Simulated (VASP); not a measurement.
Hf3N3F, 7 atoms in the cell. The cell holds a slab with vacuum, 7 atoms: a = 3.183 Å, b = 3.183 Å, c = 25.497 Å, α = 90.00°, β = 90.00°, γ = 120.00°. 

* Program: VASP 6.6.1
* Task: single point
* Functional: PBEsol
* Potentials or basis: VASP PAW PBE potentials, release 64 (N, Hf_pv, F)
* Cutoff: 520 eV
* k mesh: 9 × 9 × 1
* Occupations: gaussian, width 0.1 eV
* Spin: no spin polarisation
* Dipole correction: yes
* Further INCAR settings: ALGO = Normal; EDIFF = 1e-06; NBANDS = 35; NELMDL = -8

Potentials or basis: VASP PAW PBE potentials, release 64 (N, Hf_pv, F).

The run is started by

```sh
$ cat potpaw_PBE.64/N/POTCAR potpaw_PBE.64/Hf_pv/POTCAR potpaw_PBE.64/F/POTCAR > POTCAR
$ mpirun -np 1 vasp_std > vasp.out
```

Hardware: 1 thread of Intel(R) Xeon(R) Processor (Emerald Rapids) (shared host).

Estimate the wall time of this run.

Run time: 4.7 min on 1 thread of Intel(R) Xeon(R) Processor (Emerald Rapids), with other jobs on the host, peak memory 0.37 GiB. Counts: scf iterations 46, k points 12.
